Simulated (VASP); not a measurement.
Crystal: Mg5O.

```
CELL_PARAMETERS angstrom
3.12539 0.00000 0.00000
-1.56269 2.70666 0.00000
0.00000 0.00000 14.82423
ATOMIC_POSITIONS crystal
Mg 0.66667 0.33333 0.85337
Mg 0.00000 0.00000 0.67605
Mg 0.66667 0.33333 0.50000
Mg 0.00000 0.00000 0.32395
Mg 0.66667 0.33333 0.14663
O 0.00000 0.00000 0.00000
```

The cell was generated, and may not be a known phase.

| Property | Result |
| --- | --- |
| Program | VASP 6.6.1 |
| Task | relaxation of cell and atoms |
| Functional | PBE |
| Potentials or basis | VASP PAW PBE potentials, release 64 (Mg, O) |
| Cutoff | 600 eV |
| k mesh | 6 × 6 × 1 |
| Occupations | gaussian, width 0.2 eV |
| Spin | no spin polarisation |

At the start: pressure -3.7 GPa; volume 20.90 Å³/atom.

Question: Where does the relaxation end?

Answer: Over 23 steps the energy falls by 686.9 meV/atom and the volume is 18.26 Å³/atom (-12.6 %); space group P-6m2 (No. 187, to 0.1 Å) before and after.

The path:
```
step  energy change (eV)  largest force (eV/Å)  pressure (GPa)  volume (Å³)
   1              0.0000                2.4494           -3.72       125.40
   2             -1.4826                3.0792           -2.71       116.46
   3             -0.5777                2.4754           21.33        88.07
   4             -2.2887                3.4291            0.95       106.76
   5             -2.5370                2.0549            7.78        97.54
   6             -2.6326                2.6005            5.38       100.07
   7             -3.1336                0.9329            4.30       103.39
   8             -3.1529                0.9012            4.26       102.87
   9             -3.6945                0.5648           -0.59       110.40
  10             -3.8086                0.4476           -2.61       115.14
  11             -3.7762                0.5716           -5.35       124.59
  12             -3.8512                0.4960           -3.41       117.82
  13             -3.8401                0.5140           -4.76       122.09
  14             -3.8619                0.5093           -3.83       119.11
  15             -4.0426                0.3833           -1.30       112.78
  16             -4.0443                0.3865           -0.98       112.23
  17             -4.0821                0.3401            0.11       109.81
  18             -4.0853                0.3694            0.57       108.93
  19             -4.1084                0.1750            0.38       108.76
  20             -4.1100                0.1197            0.33       108.70
  21             -4.1170                0.1820           -0.13       109.51
  22             -4.1170                0.1865           -0.14       109.54
  23             -4.1215                0.0736           -0.01       109.56
```

Final structure:
```
Mg O
1.0
     3.09147    0.00000    0.00000
    -1.54574    2.67730    0.00000
     0.00000    0.00000   13.23721
Mg O
5 1
Direct
  0.66667 0.33333 0.89994
  0.00000 0.00000 0.70049
  0.66667 0.33333 0.50000
  0.00000 0.00000 0.29951
  0.66667 0.33333 0.10006
  0.00000 0.00000 0.00000
```

Caveat: the k points lie up to 0.47 Å⁻¹ apart in the final cell, too coarse for converged energies and pressures of a metal; the relaxation stopped at a loose force limit of 0.08 eV/Å, so its end isn't a converged minimum.

The PBE cell relaxation behind this (6 atoms in its input) needed 9.9 min of wall time on one MPI rank of Intel Xeon 8481C. The command was `mpirun -np 1 vasp_std > vasp.out`. The host was shared, so the time is rough.
